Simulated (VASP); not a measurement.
# FeBrO (Pmmn) in VASP: notebook

FeBrO is run at these levels: r2SCAN; tasks: single point, relaxation of cell and atoms.

Program: VASP 6.6.1. These are calculated values, not measurements. Logs are shortened: lines on timing, memory, paths and dates and some standing lists are left out, and cuts for length are marked.

## Step 1: The cell of the first run

Symmetry: Pmmn, No. 59, orthorhombic system. Conventional cell: a = 3.224 Å, b = 3.653 Å, c = 8.326 Å, α = 90.00°, β = 90.00°, γ = 90.00°. Fe (site symmetry mm2) has 4 O at 1.88 to 1.99 Å and 2 Br at 2.37 Å within 2.5 Å. Within 3.1 Å of Br (site symmetry mm2) lie 2 Fe at 2.37 Å and 1 O at 2.90 Å. O (site symmetry mm2) has 4 Fe at 1.88 to 1.99 Å and 4 O at 2.53 Å within 2.6 Å.

## Step 2: Single point, r2SCAN

Contents of POSCAR:

```
FeBrO
1.0
    3.6533767305      0.0000000000      0.0000000000
    0.0000000000      8.3258901131      0.0000000000
    0.0000000000      0.0000000000      3.2243836239
Fe Br O
2 2 2
Direct
    0.2500000000      0.0977992752      0.7500000000
    0.7500000000      0.9022007248      0.2500000000
    0.2500000000      0.3057989330      0.2500000000
    0.7500000000      0.6942010670      0.7500000000
    0.2500000000      0.9580708629      0.2500000000
    0.7500000000      0.0419291371      0.7500000000
```

Contents of INCAR.step1:

```
  PREC = Accurate
  ENCUT = 520
  ISMEAR = -1
  SIGMA = 0.0142
  LREAL = False
  LASPH = True
  NELM = 100
  NBANDS = 30
  GGA = PE
  ALGO = Normal
  EDIFF = 1E-4
  LWAVE = True
  LCHARG = False
```

Contents of INCAR.step2:

```
  PREC = Accurate
  ENCUT = 520
  EDIFF = 1E-6
  ISMEAR = -1
  SIGMA = 0.0142
  LREAL = False
  LASPH = True
  NELM = 100
  ALGO = Normal
  ISIF = 2
  LWAVE = False
  LCHARG = False
  METAGGA = R2SCAN
  LMIXTAU = True
  NBANDS = 30
  ISTART = 1
```

Contents of KPOINTS:

```
regular mesh
0
Gamma
  5 3 5
```

Potentials or basis: VASP PAW PBE potentials, release 64 (Fe, Br, O).

On the command line:

```bash
> cat potpaw_PBE.64/Fe/POTCAR potpaw_PBE.64/Br/POTCAR potpaw_PBE.64/O/POTCAR > POTCAR
> cp INCAR.step1 INCAR
> mpirun -np 1 vasp_std > vasp.out
> cp INCAR.step2 INCAR
> mpirun -np 1 vasp_std > vasp.out
```

OUTCAR:

```text
PREC = Accurate
   ENCUT = 520
   EDIFF = 1E-6
   ISMEAR = -1
   LREAL = False
   LASPH = True
   NELM = 100
   ISIF = 2
   METAGGA = R2SCAN
   ISTART = 1

 ion  position               nearest neighbor table
   1  0.250  0.098  0.750-   6 1.88   6 1.88   5 1.99   5 1.99   3 2.37   3 2.37   2 2.93   2 2.93
                             2 2.93   2 2.93
   2  0.750  0.902  0.250-   5 1.88   5 1.88   6 1.99   6 1.99   4 2.37   4 2.37   1 2.93   1 2.93
                             1 2.93   1 2.93
   3  0.250  0.306  0.250-   1 2.37   1 2.37
   4  0.750  0.694  0.750-   2 2.37   2 2.37
   5  0.250  0.958  0.250-   2 1.88   2 1.88   1 1.99   1 1.99
   6  0.750  0.042  0.750-   1 1.88   1 1.88   2 1.99   2 1.99

  LATTYP: Found a simple orthorhombic cell.
 ALAT       =     3.2243836239
 B/A-ratio  =     1.1330465468
 C/A-ratio  =     2.5821648675

  Lattice vectors:

 A1 = (   0.0000000000,   0.0000000000,   3.2243836239)
 A2 = (   3.6533767305,   0.0000000000,   0.0000000000)
 A3 = (   0.0000000000,   8.3258901131,   0.0000000000)

Analysis of symmetry for initial positions (statically):
=====================================================================
 Subroutine PRICEL returns:
 Original cell was already a primitive cell.

 Routine SETGRP: Setting up the symmetry group for a
 simple orthorhombic supercell.

 Subroutine GETGRP returns: Found  8 space group operations
 (whereof  2 operations were pure point group operations)
 out of a pool of  8 trial point group operations.

The static configuration has the point symmetry S_2 .
 The point group associated with its full space group is D_2h.

Analysis of symmetry for dynamics (positions and initial velocities):
=====================================================================
 Subroutine PRICEL returns:
 Original cell was already a primitive cell.

 Routine SETGRP: Setting up the symmetry group for a
 simple orthorhombic supercell.

 Subroutine GETGRP returns: Found  8 space group operations
 (whereof  2 operations were pure point group operations)
 out of a pool of  8 trial point group operations.

The dynamic configuration has the point symmetry S_2 .
 The point group associated with its full space group is D_2h.

 Subroutine INISYM returns: Found  8 space group operations
 (whereof  2 operations are pure point group operations),
 and found     1 'primitive' translations

----------------------------------------------------------------------------------------
[... 96 lines left out ...]
   EDIFFG = 0.1E-04   stopping-criterion for IOM
   NSW    =      0    number of steps for IOM
   IBRION =     -1    ionic relax: 0-MD 1-quasi-New 2-CG
   NFREE  =      0    steps in history (QN), initial steepest desc. (CG)
   ISIF   =      2    stress and relaxation
   ISYM   =      2    0-nonsym 1-usesym 2-fastsym
   POTIM  = 0.5000    time-step for ionic-motion
   TEBEG  =    0.0;   TEEND  =   0.0 temperature during run
   PSTRESS=    0.0 pullay stress
   NELECT =      42.0000    total number of electrons
   NUPDOWN=      -1.0000    fix difference up-down
   EMIN   =  10.00;   EMAX   =-10.00  energy-range for DOS
   EFERMI =   0.00;   METHOD = LEGACY
   ISMEAR =    -1;   SIGMA  =   0.01  broadening in eV -4-tet -1-fermi 0-gaus
   EFERMI_NEDOS =   21; number of points for ismear=-14 and -15
   IALGO  =     38    algorithm
   IMIX   =      4    mixing-type and parameters
     AMIX     =   0.40;   BMIX     =  1.00
     AMIX_MAG =   1.60;   BMIX_MAG =  1.00
  volume/ion in A,a.u.               =      16.35       110.31
  Fermi-wavevector in a.u.,A,eV,Ry     =   1.233959  2.331844 20.716969  1.522654
  Thomas-Fermi vector in A             =   2.368668
   LORBIT       =      0    0 simple, 1 ext, 2 COOP (PROOUT), +10 PAW based schemes
   METAGGA = R2SCAN    functional components
   LHFCALC =     F    Hartree Fock is set to
   AEXX    =    0.0000 exact exchange contribution
   IVDW    =     0    specifies the selected vdW correction
   LEPSILON=     F    determine dielectric tensor
   LRPA    =     F    only Hartree local field effects (RPA)
 non-spin polarized calculation
  energy-cutoff  :      520.00
  volume of cell :       98.08
 maximum number of plane-waves:      2659
 NGX is ok and might be reduce to    28
   NGX = 13   NGY = 31   NGZ = 11

 number of electron      42.0000002 magnetization

 Free energy of the ion-electron system (eV)
  ---------------------------------------------------
  ext. energy  EPLUGINS =         0.00000000
  ---------------------------------------------------
  free energy    TOTEN  =       -71.53831796 eV

  energy without entropy =      -71.53294182  energy(sigma->0) =      -71.53562989

 E-fermi :   2.4582     XC(G=0): -10.4444

 val. band max:        2.4359975004   @ k =   0.4000   0.0000   0.4000
 cond. band min:       2.4594864644   @ k =   0.4000   0.3333   0.4000
 fundamental gap:      0.0234889640
 Fermi energy:         2.4581736997

 k-point     1 :       0.0000    0.0000    0.0000
  band No.  band energies     occupation
      1     -18.7155      2.00000
      2     -17.0378      2.00000
      3     -13.5614      2.00000
      4     -13.5251      2.00000
      5      -4.4696      2.00000
      6      -3.9561      2.00000
[... 583 lines left out ...]
     29      10.4291      0.00000
     30      10.5760      0.00000

------------------------ aborting loop because EDIFF is reached ----------------------------------------

  FORCE on cell =-STRESS in cart. coord.  units (eV):
  Direction    XX          YY          ZZ          XY          YZ          ZX
  --------------------------------------------------------------------------------------
  -------------------------------------------------------------------------------------
  Total        0.6411234      0.2076249      0.2967511      0.0000000      0.0000000     -0.0000000
  in kB       10.4732234      3.3917061      4.8476487      0.0000000      0.0000000     -0.0000000
  external PRESSURE =       6.2375261 kB  Pullay stress =       0.0000000 kB

 VOLUME and BASIS-vectors are now :
 -----------------------------------------------------------------------------
  energy-cutoff  :      520.00
  volume of cell :       98.08
      direct lattice vectors                 reciprocal lattice vectors
     3.653376730  0.000000000  0.000000000     0.273719376  0.000000000  0.000000000
     0.000000000  8.325890113  0.000000000     0.000000000  0.120107278  0.000000000
     0.000000000  0.000000000  3.224383624     0.000000000  0.000000000  0.310136794

 POSITION                                       TOTAL-FORCE (eV/Angst)
 -----------------------------------------------------------------------------------
      0.91334      0.81427      2.41829         0.000000      0.069685      0.000000
      2.74003      7.51162      0.80610         0.000000     -0.069685      0.000000
      0.91334      2.54605      0.80610         0.000000      0.030594     -0.000000
      2.74003      5.77984      2.41829         0.000000     -0.030594      0.000000
      0.91334      7.97679      0.80610         0.000000      0.004395      0.000000
      2.74003      0.34910      2.41829         0.000000     -0.004395     -0.000000
 -----------------------------------------------------------------------------------
    total drift:                                0.000000      0.000000     -0.000000

  FREE ENERGIE OF THE ION-ELECTRON SYSTEM (eV)
  ---------------------------------------------------
  free  energy   TOTEN  =       -71.5383179629 eV

  energy  without entropy=      -71.5329418159  energy(sigma->0) =      -71.53562989
```

OUTCAR.step1:

```text
PREC = Accurate
   ENCUT = 520
   ISMEAR = -1
   LREAL = False
   LASPH = True
   NELM = 100
[... 826 lines left out ...]
      2.74003      5.77984      2.41829         0.000000     -0.132585     -0.000000
      0.91334      7.97679      0.80610         0.000000     -0.182644     -0.000000
      2.74003      0.34910      2.41829         0.000000      0.182644      0.000000
 -----------------------------------------------------------------------------------
    total drift:                                0.000000      0.000000     -0.000000

  FREE ENERGIE OF THE ION-ELECTRON SYSTEM (eV)
  ---------------------------------------------------
  free  energy   TOTEN  =       -33.6571213301 eV

  energy  without entropy=      -33.6481360913  energy(sigma->0) =      -33.65262871
```

OSZICAR.step1:

```text
N       E                     dE             d eps       ncg     rms          rms(c)
DAV:   1     0.419567579951E+03    0.41957E+03   -0.18852E+04  1080   0.142E+03
DAV:   2     0.230841437832E+02   -0.39648E+03   -0.37261E+03  1128   0.356E+02
DAV:   3    -0.380426316278E+02   -0.61127E+02   -0.57733E+02  1366   0.154E+02
DAV:   4    -0.408499954679E+02   -0.28074E+01   -0.27859E+01  1262   0.358E+01
DAV:   5    -0.409368543139E+02   -0.86859E-01   -0.86781E-01  1346   0.641E+00    0.275E+01
DAV:   6    -0.441110340672E+02   -0.31742E+01   -0.63766E+01  1424   0.108E+02    0.389E+01
DAV:   7    -0.338924188598E+02    0.10219E+02   -0.55457E+01  1472   0.129E+02    0.101E+01
DAV:   8    -0.337179411432E+02    0.17448E+00   -0.63392E+00  1518   0.214E+01    0.450E+00
DAV:   9    -0.336671318194E+02    0.50809E-01   -0.40954E-01  1706   0.774E+00    0.127E+00
DAV:  10    -0.336570140917E+02    0.10118E-01   -0.91785E-02  1564   0.379E+00    0.548E-01
DAV:  11    -0.336570421568E+02   -0.28065E-04   -0.50939E-03  1446   0.526E-01    0.171E-01
DAV:  12    -0.336571213301E+02   -0.79173E-04   -0.55754E-04  1402   0.197E-01
   1 F= -.33657121E+02 E0= -.33652629E+02  d E =-.898524E-02
```

Wall time 75 s (1 thread of Intel Xeon 6975P-C (Granite Rapids), shared host); peak memory 0.23 GiB.

Results:

```
Free energy            : -71.5383 eV
Pressure               : 0.6 GPa
Largest force          : 0.070 eV/Å
Band gap on the k mesh : zero (bands 21 and 22 overlap by 0.64 eV)
```

Forces on the atoms (eV/Å):
```
Fe   0.000  0.070  0.000
Fe   0.000 -0.070  0.000
Br   0.000  0.031  0.000
Br   0.000 -0.031  0.000
O    0.000  0.004  0.000
O    0.000 -0.004  0.000
```

Stress tensor (GPa, compression positive):
```
1.05 0.00 0.00
0.00 0.34 0.00
0.00 0.00 0.48
```

Caveat: the k points lie up to 0.39 Å⁻¹ apart, too coarse for converged energies and pressures of a metal; the PAW data sets were made with another functional, which shifts forces and pressure a little; the run has no spin polarisation; semilocal functionals often make such compounds metallic where correlation or magnetic order opens a gap, which also shifts bond lengths. Spin polarisation is off, so any magnetic state and its effect on volume and gap are missing.

## Step 3: Relaxation of cell and atoms, r2SCAN

This run uses another cell than the first one, of 18.39 Å³/atom.

Contents of POSCAR:

```
FeBrO
1.0
    3.9216220000      0.0000000000      0.0000000000
    0.0000000000      8.2136190000      0.0000000000
    0.0000000000      0.0000000000      3.4257130000
Fe Br O
2 2 2
Direct
    0.2500000000      0.1156800000      0.7500000000
    0.7500000000      0.8843200000      0.2500000000
    0.2500000000      0.3300300000      0.2500000000
    0.7500000000      0.6699700000      0.7500000000
    0.2500000000      0.9516800000      0.2500000000
    0.7500000000      0.0483200000      0.7500000000
```

Contents of INCAR.step1:

```
PREC     = Accurate       # precision mode
ENCUT    = 600            # plane-wave cutoff, eV
ISMEAR   = -1             # smearing method
SIGMA    = 0.0142         # smearing width, eV
LREAL    = F              # projectors in reciprocal space
LASPH    = T              # aspherical terms in the spheres
NELM     = 100            # most SCF steps
GGA      = PE             # functional
ALGO     = Normal         # electronic algorithm
EDIFF    = 1E-4           # SCF threshold, eV
LWAVE    = T              # write WAVECAR
LCHARG   = F              # write CHGCAR
```

Contents of INCAR.step2:

```
PREC     = Accurate       # precision mode
ENCUT    = 600            # plane-wave cutoff, eV
EDIFF    = 1E-6           # SCF threshold, eV
ISMEAR   = -1             # smearing method
SIGMA    = 0.0142         # smearing width, eV
LREAL    = F              # projectors in reciprocal space
LASPH    = T              # aspherical terms in the spheres
NELM     = 100            # most SCF steps
ALGO     = Normal         # electronic algorithm
ISIF     = 3              # what is computed and relaxed
LWAVE    = F              # write WAVECAR
LCHARG   = F              # write CHGCAR
METAGGA  = R2SCAN         # meta-GGA
LMIXTAU  = T            
IBRION   = 2              # ionic algorithm
NSW      = 60             # ionic steps
EDIFFG   = -0.01          # ionic threshold
ISTART   = 1
```

Contents of KPOINTS:

```
Automatic mesh
0
Gamma
  5 3 5
```

Potentials or basis: VASP PAW PBE potentials, release 64 (Fe, Br, O).

On the command line:

```bash
> cat potpaw_PBE.64/Fe/POTCAR potpaw_PBE.64/Br/POTCAR potpaw_PBE.64/O/POTCAR > POTCAR
> cp INCAR.step1 INCAR
> mpirun -np 1 vasp_std > vasp.out
> cp INCAR.step2 INCAR
> mpirun -np 1 vasp_std > vasp.out
```

OUTCAR:

```text
PREC = Accurate
   ENCUT = 600
   EDIFF = 1E-6
   ISMEAR = -1
   LREAL = F
   LASPH = T
   NELM = 100
   ISIF = 3
   METAGGA = R2SCAN
   IBRION = 2
   NSW = 60
   EDIFFG = -0.01
   ISTART = 1

 ion  position               nearest neighbor table
   1  0.250  0.116  0.750-   6 2.04   6 2.04   5 2.18   5 2.18   3 2.46   3 2.46
   2  0.750  0.884  0.250-   5 2.04   5 2.04   6 2.18   6 2.18   4 2.46   4 2.46
   3  0.250  0.330  0.250-   1 2.46   1 2.46
   4  0.750  0.670  0.750-   2 2.46   2 2.46
   5  0.250  0.952  0.250-   2 2.04   2 2.04   1 2.18   1 2.18
   6  0.750  0.048  0.750-   1 2.04   1 2.04   2 2.18   2 2.18

  LATTYP: Found a simple orthorhombic cell.
 ALAT       =     3.4257130000
 B/A-ratio  =     1.1447608133
 C/A-ratio  =     2.3976378056

  Lattice vectors:
[... 186 lines left out ...]

 val. band max:        1.1266192925   @ k =   0.4000   0.0000   0.4000
 cond. band min:       1.1355518064   @ k =   0.2000   0.0000   0.2000
 fundamental gap:      0.0089325139
 Fermi energy:         1.1311775552
[... 1126 lines left out ...]
  FREE ENERGIE OF THE ION-ELECTRON SYSTEM (eV)
  ---------------------------------------------------
  free  energy   TOTEN  =       -71.4897987563 eV

  energy  without entropy=      -71.4822260632  energy(sigma->0) =      -71.48601241

[... ionic steps 4 to 20 ...]

--------------------------------------- Ionic step       21  -------------------------------------------

 number of electron      42.0000004 magnetization

------------------------ aborting loop because EDIFF is reached ----------------------------------------
[... 75 lines left out ...]
--------------------------------------- Ionic step       23  -------------------------------------------

 number of electron      42.0000004 magnetization

 Free energy of the ion-electron system (eV)
  ---------------------------------------------------
  ext. energy  EPLUGINS =         0.00000000
  ---------------------------------------------------
  free energy    TOTEN  =       -71.56219642 eV

  energy without entropy =      -71.55638824  energy(sigma->0) =      -71.55929233

 E-fermi :   2.5324     XC(G=0): -10.5261

 val. band max:        2.5312192398   @ k =   0.4000   0.3333   0.4000
 cond. band min:       2.5493771246   @ k =   0.4000   0.0000   0.4000
 fundamental gap:      0.0181578848
 Fermi energy:         2.5323748150
[... 535 lines left out ...]
  FREE ENERGIE OF THE ION-ELECTRON SYSTEM (eV)
  ---------------------------------------------------
  free  energy   TOTEN  =       -71.5621964183 eV

  energy  without entropy=      -71.5563882407  energy(sigma->0) =      -71.55929233

 reached required accuracy - stopping structural energy minimisation
```

It took 22 min on 1 thread of Intel Xeon 6975P-C (Granite Rapids), shared host; peak memory 0.31 GiB.

Results:

```yaml
Free_energy: -71.5622 eV
Relaxed_volume: 16.18 Å³/atom
Relaxed_cell: a = 3.665 Å, b = 8.211 Å, c = 3.226 Å, α = 90.00°, β = 90.00°, γ = 90.00°
Space_group_after_relaxing_to_0.1_Å: Pmmn (No. 59)
Energy_gained_by_relaxing: 228.4 meV/atom
Ionic_steps: 23
Pressure_after_relaxing: 0.0 GPa
Largest_force_after_relaxing: 0.008 eV/Å
Band_gap_on_the_k_mesh: zero (bands 21 and 22 overlap by 0.64 eV)
```

Forces in eV/Å, atoms in the order of the input:
```
Fe   0.000  0.008  0.000
Fe   0.000 -0.008  0.000
Br   0.000 -0.007  0.000
Br   0.000  0.007  0.000
O    0.000 -0.002  0.000
O    0.000  0.002  0.000
```

The path:
| step | energy change (eV) | largest force (eV/Å) | pressure (GPa) | volume (Å³) |
| --- | --- | --- | --- | --- |
| 1 | 0.0000 | 1.4281 | -16.45 | 110.34 |
| 2 | -0.7410 | 1.3162 | 20.32 | 82.83 |
| 3 | -1.2979 | 0.7513 | 0.26 | 92.11 |
| 4 | -1.2983 | 0.7261 | 0.80 | 91.77 |
| 5 | -1.3269 | 0.2158 | 0.71 | 92.18 |
| 6 | -1.3270 | 0.2069 | 0.74 | 92.17 |
| 7 | -1.3395 | 0.2228 | -0.18 | 93.17 |
| 8 | -1.3413 | 0.2301 | -0.64 | 93.75 |
| 9 | -1.3480 | 0.0673 | 0.58 | 93.46 |
| 10 | -1.3481 | 0.0772 | 0.76 | 93.42 |
| 11 | -1.3548 | 0.0556 | 0.58 | 93.99 |
| 12 | -1.3637 | 0.1023 | 0.13 | 95.66 |
| 13 | -1.3678 | 0.0856 | -0.06 | 96.22 |
| 14 | -1.3690 | 0.0669 | -0.26 | 96.84 |
| 15 | -1.3691 | 0.0696 | 0.42 | 96.70 |
| 16 | -1.3696 | 0.0442 | 0.09 | 96.77 |
| 17 | -1.3701 | 0.0366 | 0.01 | 96.91 |
| 18 | -1.3701 | 0.0474 | 0.00 | 96.94 |
| 19 | -1.3702 | 0.0272 | 0.02 | 97.01 |
| 20 | -1.3702 | 0.0200 | -0.01 | 96.99 |
| 21 | -1.3703 | 0.0088 | 0.10 | 97.00 |
| 22 | -1.3703 | 0.0093 | 0.12 | 97.00 |
| 23 | -1.3703 | 0.0085 | 0.03 | 97.08 |

Final structure:
```
Fe Br O
1.0
     3.66465    0.00000    0.00000
     0.00000    8.21129    0.00000
     0.00000    0.00000    3.22612
Fe Br O
2 2 2
Direct
  0.25000 0.09927 0.75000
  0.75000 0.90073 0.25000
  0.25000 0.31021 0.25000
  0.75000 0.68979 0.75000
  0.25000 0.95760 0.25000
  0.75000 0.04240 0.75000
```

Levels at points of the mesh, in eV from the Fermi level:
```csv
k point,band 17,band 18,band 19,band 20,band 21,band 22,band 23,band 24,band 25
"(0.00, 0.00, 0.00)",-1.38,-0.82,-0.62,-0.29,0.46,0.71,1.58,2.12,2.28
```

Caveat: the k points lie up to 0.39 Å⁻¹ apart in the final cell, too coarse for converged energies and pressures of a metal; the PAW data sets were made with another functional, which shifts forces and pressure a little; the run has no spin polarisation; semilocal functionals often make such compounds metallic where correlation or magnetic order opens a gap, which also shifts bond lengths. Spin polarisation is off, so any magnetic state and its effect on volume and gap are missing.

The gap in the log of VASP goes by the Fermi energy; the results here count the filled bands.